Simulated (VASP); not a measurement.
A run of VASP 6.6.1 is set up as follows.

POSCAR

```
BAs
1.0
    3.4292500000      0.0000000000      0.0000000000
   -1.7146250000      2.9698180000      0.0000000000
    0.0000000000      0.0000000000     15.0000000000
B As
1 1
Direct
    0.3333330000      0.6666670000      0.5000000000
    0.6666670000      0.3333330000      0.5000000000
```

INCAR.step1

```
SYSTEM = BAs
PREC = Accurate
ENCUT = 420
EDIFF = 1E-5
ISMEAR = -1
SIGMA = 0.05
LREAL = .FALSE.
LASPH = .TRUE.
NELM = 200
ALGO = Normal
ISIF = 2
LWAVE = .TRUE.
LNONCOLLINEAR = .TRUE.
MAGMOM = 0 0 0 0 0 0
LORBIT = 11
LSORBIT = .TRUE.
GGA_COMPAT = .FALSE.
LORBMOM = .TRUE.
NBANDS = 20
GGA = PE
NELMDL = -8
```

INCAR.step2

```
SYSTEM = BAs
PREC = Accurate
ENCUT = 420
EDIFF = 1E-6
ISMEAR = -1
SIGMA = 0.05
LREAL = .FALSE.
LASPH = .TRUE.
NELM = 200
ALGO = Normal
ISIF = 2
LWAVE = .FALSE.
LCHARG = .TRUE.
LNONCOLLINEAR = .TRUE.
MAGMOM = 0 0 0 0 0 0
LORBIT = 11
LSORBIT = .TRUE.
GGA_COMPAT = .FALSE.
LORBMOM = .TRUE.
GGA = PE
LHFCALC = .TRUE.
HFSCREEN = 0.2079
PRECFOCK = Normal
LVHAR = .TRUE.
NBANDS = 20
ISTART = 1
```

The input KPOINTS:

```
Automatic mesh
0
G
  6 6 1
  0 0 0
```

Potentials or basis: VASP PAW PBE potentials, release 64 (B, As).

Run with:

```bash
$ cat potpaw_PBE.64/B/POTCAR potpaw_PBE.64/As/POTCAR > POTCAR
$ cp INCAR.step1 INCAR
$ mpirun -np 1 vasp_ncl > vasp.out
$ cp INCAR.step2 INCAR
$ mpirun -np 1 vasp_ncl > vasp.out
```

(1) What does it give for the net moment?

Results:

(1) 0.00 μB per cell.

The HSE06 single point with spin-orbit coupling behind this (2 atoms in its input) took 14 min of wall time on one MPI rank of Intel Xeon Platinum 8488C (Sapphire Rapids). The host was shared with other jobs.
